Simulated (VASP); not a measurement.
Here is a VASP 6.6.1 calculation.

The input INCAR:

```
PREC = Accurate
ENCUT = 520
EDIFF = 1E-8
ISMEAR = -1
SIGMA = 0.05
LREAL = False
LASPH = True
NELM = 100
ALGO = Normal
ISIF = 2
LWAVE = False
LCHARG = False
GGA = PS
LEFG = True
NBANDS = 24
```

Contents of KPOINTS:

```
regular mesh
0
Gamma
  7 6 7
```

File POSCAR:

```
MgW
1.0
    4.6800000000      0.0000000000      0.0000000000
    0.0000000000      5.6600000000      0.0000000000
   -0.0283400000      0.0000000000      4.9199200000
Mg W
2 2
Direct
    0.5000000000      0.2035474037      0.7500000000
    0.5000000000      0.7964525963      0.2500000000
    0.0000000000      0.9222236520      0.7500000000
    0.0000000000      0.0777763480      0.2500000000
```

Potentials or basis: VASP PAW PBE potentials, release 64 (Mg, W_sv).

The run is started by

```console
$ cat potpaw_PBE.64/Mg/POTCAR potpaw_PBE.64/W_sv/POTCAR > POTCAR
$ mpirun -np 1 vasp_std > vasp.out
```

Question: Estimate the largest force.

Answer: 0.189 eV/Å.

Question: Predict the band gap on the k mesh.

Answer: Zero (bands 16 and 17 overlap by 0.39 eV).

Question: Estimate the pressure.

Answer: -11.4 GPa.

Stress tensor (GPa, compression positive):
```
 -7.46   0.00   0.10
  0.00  -5.71   0.00
  0.10   0.00 -21.11
```

Caveat: the stress differs along the axes, from -21 to -6 GPa; without QUAD_EFG the Cq values of the log hold for a quadrupole moment of 1 mb, not for the nuclei; the PAW data sets were made with another functional, which shifts forces and pressure a little; spin-orbit coupling is left out, which moves the levels of the heavy elements.

Cost: the VASP run behind this (4 atoms in its input) took 4.5 min of wall time on one MPI rank of Intel Xeon (Emerald Rapids). The host was shared with other jobs.
